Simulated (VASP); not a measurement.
# GaN in VASP: single point with PBE+D3(BJ)

Aim: the single point of GaN with PBE+D3(BJ).

All numbers are computed with VASP 6.6.1; they aren't measurements. Logs are shortened: lines on timing, memory, paths and dates and some standing lists are left out, and cuts for length are marked.

## 1. The cell of the first run

The cell holds a slab with vacuum, 4 atoms: a = 3.207 Å, b = 3.207 Å, c = 17.500 Å, α = 90.00°, β = 90.00°, γ = 120.00°.

## 2. Single point, PBE+D3(BJ)

INCAR reads:

```
  PREC = Accurate
  ENCUT = 520
  EDIFF = 1E-6
  ISMEAR = 0
  SIGMA = 0.05
  LREAL = False
  LASPH = True
  NELM = 120
  ALGO = Normal
  ISIF = 2
  LWAVE = False
  LCHARG = True
  LDIPOL = True
  IDIPOL = 3
  DIPOL = 0.5 0.5 0.370
  GGA = PE
  IVDW = 12
  LELF = True
  LVHAR = True
  LVACPOTAV = True
  NBANDS = 26
  GGA_COMPAT = False
  NELMDL = -8
```

KPOINTS reads:

```
Automatic mesh
0
Gamma
  9 9 1
```

POSCAR reads:

```
GaN
1.0
    3.2065728721      0.0000000000      0.0000000000
   -1.6032864360      2.7769735663      0.0000000000
    0.0000000000      0.0000000000     17.5000000000
Ga N
2 2
Direct
    0.3333333333      0.6666666667      0.2571428571
    0.3333333333      0.6666666667      0.4821138747
    0.6666666667      0.3333333333      0.2565728683
    0.6666666667      0.3333333333      0.4826830905
```

Potentials or basis: VASP PAW PBE potentials, release 64 (Ga_d, N).

Run with:

```
> cat potpaw_PBE.64/Ga_d/POTCAR potpaw_PBE.64/N/POTCAR > POTCAR
> mpirun -np 1 vasp_std > vasp.out
```

OUTCAR:

```text
PREC = Accurate
   ENCUT = 520
   EDIFF = 1E-6
   ISMEAR = 0
   LREAL = False
   LASPH = True
   NELM = 120
   ISIF = 2
   GGA = PE
   IVDW = 12
   NELMDL = -8
 IVDW          = 12

 ion  position               nearest neighbor table
   1  0.333  0.667  0.257-   3 1.85   3 1.85   3 1.85
   2  0.333  0.667  0.482-   4 1.85   4 1.85   4 1.85
   3  0.667  0.333  0.257-   1 1.85   1 1.85   1 1.85
   4  0.667  0.333  0.483-   2 1.85   2 1.85   2 1.85

  LATTYP: Found a hexagonal cell.
 ALAT       =     3.2065728721
 C/A-ratio  =     5.4575400897

  Lattice vectors:

 A1 = (   3.2065728721,   0.0000000000,   0.0000000000)
 A2 = (  -1.6032864360,   2.7769735663,   0.0000000000)
 A3 = (   0.0000000000,   0.0000000000,  17.5000000000)

Analysis of symmetry for initial positions (statically):
=====================================================================
 Subroutine PRICEL returns:
 Original cell was already a primitive cell.

 Routine SETGRP: Setting up the symmetry group for a
 hexagonal supercell.

 Subroutine GETGRP returns: Found 12 space group operations
 (whereof  6 operations were pure point group operations)
 out of a pool of 24 trial point group operations.

The static configuration has the point symmetry C_3v.
 The point group associated with its full space group is D_3h.

Analysis of symmetry for dynamics (positions and initial velocities):
=====================================================================
 Subroutine PRICEL returns:
 Original cell was already a primitive cell.

 Routine SETGRP: Setting up the symmetry group for a
 hexagonal supercell.

 Subroutine GETGRP returns: Found 12 space group operations
 (whereof  6 operations were pure point group operations)
 out of a pool of 24 trial point group operations.

The dynamic configuration has the point symmetry C_3v.
 The point group associated with its full space group is D_3h.

 Subroutine INISYM returns: Found 12 space group operations
 (whereof  6 operations are pure point group operations),
 and found     1 'primitive' translations

----------------------------------------------------------------------------------------

                                     Primitive cell

  volume of cell :     155.8299

  direct lattice vectors                    reciprocal lattice vectors
     3.206572872  0.000000000  0.000000000     0.311859434  0.180052128  0.000000000
    -1.603286436  2.776973566  0.000000000     0.000000000  0.360104256  0.000000000
     0.000000000  0.000000000 17.500000000     0.000000000  0.000000000  0.057142857

  length of vectors
     3.206572872  3.206572872 17.500000000     0.360104256  0.360104256  0.057142857

  position of ions in fractional coordinates (direct lattice)
     0.333333333  0.666666667  0.257142857
     0.333333333  0.666666667  0.482113875
     0.666666667  0.333333333  0.256572868
     0.666666667  0.333333333  0.482683090

  ion indices of the primitive-cell ions
   primitive index   ion index
                 1           1
                 2           2
                 3           3
                 4           4

----------------------------------------------------------------------------------------

 KPOINTS: Automatic mesh

Automatic generation of k-mesh.
 Grid dimensions read from file:
 generate k-points for:    9    9    1

 Generating k-lattice:

  Cartesian coordinates                     Fractional coordinates (reciprocal lattice)
     0.034651048  0.020005792  0.000000000     0.111111111 -0.000000000  0.000000000
     0.000000000  0.040011584  0.000000000     0.000000000  0.111111111  0.000000000
     0.000000000  0.000000000  0.057142857     0.000000000  0.000000000  1.000000000

  Length of vectors
     0.040011584  0.040011584  0.057142857

  Shift w.r.t. Gamma in fractional coordinates (k-lattice)
     0.000000000  0.000000000  0.000000000

 Subroutine IBZKPT returns following result:
 ===========================================

 Found     12 irreducible k-points:

 Following reciprocal coordinates:
            Coordinates               Weight
  0.000000  0.000000  0.000000      1.000000
  0.111111  0.000000  0.000000      6.000000
  0.222222  0.000000  0.000000      6.000000
  0.333333  0.000000  0.000000      6.000000
  0.444444  0.000000  0.000000      6.000000
  0.111111  0.111111  0.000000      6.000000
  0.222222  0.111111  0.000000     12.000000
  0.333333  0.111111  0.000000     12.000000
  0.444444  0.111111  0.000000      6.000000
  0.222222  0.222222  0.000000      6.000000
  0.333333  0.222222  0.000000     12.000000
  0.333333  0.333333  0.000000      2.000000
   k-points           NKPTS =     12   k-points in BZ     NKDIM =     12   number of bands    NBANDS=     26
   number of dos      NEDOS =    301   number of ions     NIONS =      4
   total plane-waves  NPLWV =  80640
   dimension x,y,z NGX =    24 NGY =   24 NGZ =  140
   dimension x,y,z NGXF=    48 NGYF=   48 NGZF=  280
   ions per type =               2   2
   NGX,Y,Z   is equivalent  to a cutoff of  12.44, 12.44, 13.30 a.u.
   NGXF,Y,Z  is equivalent  to a cutoff of  24.89, 24.89, 26.60 a.u.
 SYSTEM =  unknown system
   PREC   = accura    normal or accurate (medium, high low for compatibility)
   ISTART =      0    job   : 0-new  1-cont  2-samecut
   ICHARG =      2    charge: 1-file 2-atom 10-const
   ISPIN  =      1    spin polarized calculation?
   LNONCOLLINEAR =      F non collinear calculations
   LSORBIT =      F    spin-orbit coupling
   LASPH  =      T    aspherical Exc in radial PAW
   ENCUT  =  520.0 eV  38.22 Ry    6.18 a.u.   5.96  5.96 32.54*2*pi/ulx,y,z
   NELM   =    120;   NELMIN=  2; NELMDL= -8     # of ELM steps
   EDIFF  = 0.1E-05   stopping-criterion for ELM
   LREAL  =      F    real-space projection
   EDIFFG = 0.1E-04   stopping-criterion for IOM
   NSW    =      0    number of steps for IOM
   IBRION =     -1    ionic relax: 0-MD 1-quasi-New 2-CG
   NFREE  =      0    steps in history (QN), initial steepest desc. (CG)
   ISIF   =      2    stress and relaxation
   ISYM   =      2    0-nonsym 1-usesym 2-fastsym
   POTIM  = 0.5000    time-step for ionic-motion
   TEBEG  =    0.0;   TEEND  =   0.0 temperature during run
   PSTRESS=    0.0 pullay stress
   NELECT =      36.0000    total number of electrons
   NUPDOWN=      -1.0000    fix difference up-down
   EMIN   =  10.00;   EMAX   =-10.00  energy-range for DOS
   EFERMI =   0.00;   METHOD = LEGACY
   ISMEAR =     0;   SIGMA  =   0.05  broadening in eV -4-tet -1-fermi 0-gaus
   EFERMI_NEDOS =   21; number of points for ismear=-14 and -15
   IALGO  =     38    algorithm
   IMIX   =      4    mixing-type and parameters
     AMIX     =   0.40;   BMIX     =  1.00
     AMIX_MAG =   1.60;   BMIX_MAG =  1.00
  volume/ion in A,a.u.               =      38.96       262.90
  Fermi-wavevector in a.u.,A,eV,Ry     =   1.004520  1.898268 13.729107  1.009061
  Thomas-Fermi vector in A             =   2.137141
   LORBIT       =      0    0 simple, 1 ext, 2 COOP (PROOUT), +10 PAW based schemes
   GGA     = PE    functional components
   LHFCALC =     F    Hartree Fock is set to
   AEXX    =    0.0000 exact exchange contribution
   IVDW    =    12    specifies the selected vdW correction
   LEPSILON=     F    determine dielectric tensor
   LRPA    =     F    only Hartree local field effects (RPA)
 non-spin polarized calculation
 Gauss-broadening in eV      SIGMA  =   0.05
  energy-cutoff  :      520.00
  volume of cell :      155.83
 maximum number of plane-waves:      4254
 NGX is ok and might be reduce to    24
   NGX = 11   NGY = 11   NGZ = 65

 dipolmoment           0.000000      0.000000     -0.000000 electrons x Angstroem

 number of electron      35.9999994 magnetization

 dipolmoment           0.000000      0.000000      0.000063 electrons x Angstroem

 Free energy of the ion-electron system (eV)
  ---------------------------------------------------
  ext. energy  EPLUGINS =         0.00000000
  ---------------------------------------------------
  free energy    TOTEN  =       -22.88546771 eV

  energy without entropy =      -22.88546771  energy(sigma->0) =      -22.88546771

 E-fermi :  -1.9327     XC(G=0):  -4.5300

 val. band max:       -2.1631727469   @ k =   0.3333   0.3333   0.0000
 cond. band min:      -0.4782252575   @ k =   0.0000   0.0000   0.0000
 fundamental gap:      1.6849474894
 Fermi energy:        -1.9327444111

 k-point     1 :       0.0000    0.0000    0.0000
  band No.  band energies     occupation
      1     -17.6124      2.00000
      2     -17.5891      2.00000
      3     -15.6781      2.00000
      4     -15.6781      2.00000
      5     -15.6773      2.00000
      6     -15.6773      2.00000
[... 18 lines left out ...]
     25       5.3076      0.00000
     26       7.3595      0.00000

 k-point     2 :       0.1111    0.0000    0.0000
  band No.  band energies     occupation
      1     -17.5194      2.00000
      2     -17.4976      2.00000
      3     -15.6845      2.00000
      4     -15.6830      2.00000
      5     -15.6437      2.00000
      6     -15.6429      2.00000
[... 18 lines left out ...]
     25       5.3932      0.00000
     26       7.5251      0.00000

 k-point     3 :       0.2222    0.0000    0.0000
  band No.  band energies     occupation
      1     -17.2975      2.00000
      2     -17.2798      2.00000
      3     -15.6827      2.00000
      4     -15.6793      2.00000
      5     -15.5542      2.00000
      6     -15.5535      2.00000
[... 224 lines left out ...]
 k-point    11 :       0.3333    0.2222    0.0000
  band No.  band energies     occupation
      1     -16.9083      2.00000
      2     -16.8972      2.00000
      3     -15.6559      2.00000
      4     -15.6483      2.00000
      5     -15.5458      2.00000
      6     -15.5402      2.00000
[... 18 lines left out ...]
     25       6.7020      0.00000
     26       7.6160      0.00000

 k-point    12 :       0.3333    0.3333    0.0000
  band No.  band energies     occupation
      1     -16.8744      2.00000
      2     -16.8634      2.00000
      3     -15.6614      2.00000
      4     -15.6536      2.00000
      5     -15.5420      2.00000
      6     -15.5367      2.00000
[... 18 lines left out ...]
     25       6.9658      0.00000
     26       7.7772      0.00000

------------------------ aborting loop because EDIFF is reached ----------------------------------------

 Edisp (eV)   -0.48571

 E8    (eV) :    -0.2018

  FORCE on cell =-STRESS in cart. coord.  units (eV):
  Direction    XX          YY          ZZ          XY          YZ          ZX
  --------------------------------------------------------------------------------------
  -------------------------------------------------------------------------------------
  Total      -0.29375    -0.29375    -0.03361    -0.00000    -0.00000     0.00000
  in kB      -3.02021    -3.02021    -0.34559    -0.00000    -0.00000     0.00000
  external pressure =       -2.13 kB  Pullay stress =        0.00 kB

 VOLUME and BASIS-vectors are now :
 -----------------------------------------------------------------------------
  energy-cutoff  :      520.00
  volume of cell :      155.83
      direct lattice vectors                 reciprocal lattice vectors
     3.206572872  0.000000000  0.000000000     0.311859434  0.180052128  0.000000000
    -1.603286436  2.776973566  0.000000000     0.000000000  0.360104256  0.000000000
     0.000000000  0.000000000 17.500000000     0.000000000  0.000000000  0.057142857

 POSITION                                       TOTAL-FORCE (eV/Angst)
 -----------------------------------------------------------------------------------
     -0.00000      1.85132      4.50000        -0.000000      0.000000     -0.000771
     -0.00000      1.85132      8.43699        -0.000000      0.000000      0.000771
      1.60329      0.92566      4.49003         0.000000     -0.000000      0.000710
      1.60329      0.92566      8.44695         0.000000     -0.000000     -0.000710
 -----------------------------------------------------------------------------------
    total drift:                                0.000012     -0.000007      0.020548

  FREE ENERGIE OF THE ION-ELECTRON SYSTEM (eV)
  ---------------------------------------------------
  free  energy   TOTEN  =       -23.3711814421 eV

  energy  without entropy=      -23.3711814421  energy(sigma->0) =      -23.37118144

 vacuum level on the upper side and lower side of the slab         3.020         3.019
```

Wall time 3 min (1 thread of Intel Xeon 8259CL, shared host); peak memory 0.27 GiB.

Results:

```yaml
Free_energy: -23.3712 eV
Band_gap_on_the_k_mesh: 1.69 eV (least direct gap 2.13 eV)
Dispersion_energy_per_atom: -0.121 eV
```
